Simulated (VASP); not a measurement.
# TiO2 (P3_121) in VASP: a series of runs, part 2 of 2

VASP 6.6.1. Earlier steps stand in the parts before.

## Step 3: Single point, r2SCAN

POSCAR reads:

```
TiO2
1.0
    5.5619878339      0.0000000000      0.0000000000
   -2.7809939170      4.8168227597      0.0000000000
    0.0000000000      0.0000000000      6.0602250626
Ti O
3 6
Direct
    0.4661652025      0.0000000000      0.3333333333
    0.0000000000      0.4661652025      0.6666666667
    0.5338347975      0.5338347975      0.0000000000
    0.4189423308      0.2717377456      0.2136010424
    0.7282622544      0.1472045851      0.5469343757
    0.8527954149      0.5810576692      0.8802677091
    0.2717377456      0.4189423308      0.7863989576
    0.1472045851      0.7282622544      0.4530656243
    0.5810576692      0.8527954149      0.1197322909
```

INCAR.step1 reads:

```
SYSTEM = TiO2
PREC = Accurate ; ENCUT = 520
ISMEAR = 0 ; SIGMA = 0.05
LREAL = .False. ; LASPH = .True.
NELM = 100 ; NBANDS = 46
GGA = PE ; ALGO = Normal
EDIFF = 1E-4 ; LWAVE = .True.
LCHARG = .False.
```

INCAR.step2 reads:

```
SYSTEM = TiO2
PREC = Accurate ; ENCUT = 520
EDIFF = 1E-7 ; ISMEAR = 0
SIGMA = 0.05 ; LREAL = .False.
LASPH = .True. ; NELM = 100
ALGO = Normal ; ISIF = 2
LWAVE = .False. ; LCHARG = .False.
METAGGA = R2SCAN ; LMIXTAU = .True.
NBANDS = 46 ; ISTART = 1
```

KPOINTS reads:

```
Automatic mesh
0
Gamma
  6 6 4
  0 0 0
```

Potentials or basis: VASP PAW PBE potentials, release 64 (Ti_sv, O).

Started as:

```sh
cat potpaw_PBE.64/Ti_sv/POTCAR potpaw_PBE.64/O/POTCAR > POTCAR
cp INCAR.step1 INCAR
mpirun -np 1 vasp_std > vasp.out
cp INCAR.step2 INCAR
mpirun -np 1 vasp_std > vasp.out
```

OUTCAR:

```text
SYSTEM = TiO2
   PREC = Accurate
   ENCUT = 520
   EDIFF = 1E-7
   ISMEAR = 0
   LREAL = .False.
   LASPH = .True.
   NELM = 100
   ISIF = 2
   METAGGA = R2SCAN
   ISTART = 1

 ion  position               nearest neighbor table
   1  0.466  0.000  0.333-   4 1.81   8 1.81   9 1.81   5 1.81
   2  0.000  0.466  0.667-   7 1.81   5 1.81   6 1.81   8 1.81
   3  0.534  0.534  0.000-   6 1.81   9 1.81   7 1.81   4 1.81
   4  0.419  0.272  0.214-   1 1.81   3 1.81
   5  0.728  0.147  0.547-   2 1.81   1 1.81
   6  0.853  0.581  0.880-   3 1.81   2 1.81
   7  0.272  0.419  0.786-   2 1.81   3 1.81
   8  0.147  0.728  0.453-   1 1.81   2 1.81
   9  0.581  0.853  0.120-   3 1.81   1 1.81

  LATTYP: Found a hexagonal cell.
 ALAT       =     5.5619878339
 C/A-ratio  =     1.0895789857

  Lattice vectors:

 A1 = (   5.5619878339,   0.0000000000,   0.0000000000)
 A2 = (  -2.7809939170,   4.8168227597,   0.0000000000)
 A3 = (   0.0000000000,   0.0000000000,   6.0602250626)

Analysis of symmetry for initial positions (statically):
[... 194 lines left out ...]
 Fermi energy:        -1.0107016962

 k-point     1 :       0.0000    0.0000    0.0000
  band No.  band energies     occupation
      1     -58.7554      2.00000
      2     -58.7413      2.00000
      3     -58.7413      2.00000
      4     -34.1645      2.00000
      5     -34.1290      2.00000
      6     -34.1290      2.00000
[... 1165 lines left out ...]
     45       4.7985      0.00000
     46       5.3169      0.00000

------------------------ aborting loop because EDIFF is reached ----------------------------------------

  FORCE on cell =-STRESS in cart. coord.  units (eV):
  Direction    XX          YY          ZZ          XY          YZ          ZX
  --------------------------------------------------------------------------------------
  -------------------------------------------------------------------------------------
  Total        0.7456773      0.7456773      0.7805376     -0.0000000      0.0000000     -0.0000000
  in kB        7.3583771      7.3583771      7.7023800     -0.0000000      0.0000000     -0.0000000
  external PRESSURE =       7.4730448 kB  Pullay stress =       0.0000000 kB

 VOLUME and BASIS-vectors are now :
 -----------------------------------------------------------------------------
  energy-cutoff  :      520.00
  volume of cell :      162.36
      direct lattice vectors                 reciprocal lattice vectors
     5.561987834  0.000000000  0.000000000     0.179791835  0.103802864  0.000000000
    -2.780993917  4.816822760  0.000000000     0.000000000  0.207605729  0.000000000
     0.000000000  0.000000000  6.060225063     0.000000000  0.000000000  0.165010373

 POSITION                                       TOTAL-FORCE (eV/Angst)
 -----------------------------------------------------------------------------------
      2.59281      0.00000      2.02008        -0.013525     -0.000000      0.000000
     -1.29640      2.24544      4.04015         0.006762     -0.011713     -0.000000
      1.48459      2.57139      0.00000         0.006762      0.011713      0.000000
      1.57445      1.30891      1.29447        -0.054650      0.001569      0.038373
      3.64121      0.70906      3.31455         0.025967     -0.048113      0.038373
      3.12732      2.79885      5.33462         0.028684      0.046544      0.038373
      0.34633      2.01797      4.76575         0.028684     -0.046544     -0.038373
     -1.20654      3.50791      2.74568        -0.054650     -0.001569     -0.038373
      0.86022      4.10776      0.72560         0.025967      0.048113     -0.038373
 -----------------------------------------------------------------------------------
    total drift:                                0.000001      0.000001      0.000000

  FREE ENERGIE OF THE ION-ELECTRON SYSTEM (eV)
  ---------------------------------------------------
  free  energy   TOTEN  =      -103.4409801511 eV

  energy  without entropy=     -103.4409801511  energy(sigma->0) =     -103.44098015
```

Wall time 33 min (1 thread of Intel Xeon 8259CL, shared host); peak memory 0.39 GiB.

Results:

```
Free energy            : -103.4410 eV
Pressure               : 0.7 GPa
Largest force          : 0.067 eV/Å
Band gap on the k mesh : 4.05 eV
```

Forces in eV/Å, atoms in the order of the input:
```
Ti  -0.014  0.000  0.000
Ti   0.007 -0.012  0.000
Ti   0.007  0.012  0.000
O   -0.055  0.002  0.038
O    0.026 -0.048  0.038
O    0.029  0.047  0.038
O    0.029 -0.047 -0.038
O   -0.055 -0.002 -0.038
O    0.026  0.048 -0.038
```

Levels at points of the mesh, in eV from the valence-band top:
```tsv
k point	band 32	band 33	band 34	band 35	band 36	band 37	band 38	band 39	band 40	band 41
(0.00, 0.00, 0.00)	-0.83	-0.83	-0.33	-0.31	-0.31	4.11	4.66	4.66	5.09	5.09
(0.50, 0.00, 0.00)	-0.84	-0.81	-0.79	-0.20	-0.03	4.32	4.33	4.63	5.28	5.73
(0.00, 0.00, 0.50)	-1.04	-0.62	-0.05	-0.05	0.00	4.05	4.45	4.45	4.83	4.91
(0.50, 0.00, 0.50)	-0.85	-0.74	-0.44	-0.30	-0.25	4.59	4.82	4.87	5.31	5.34
```

Caveat: the PAW data sets were made with another functional, which shifts forces and pressure a little.
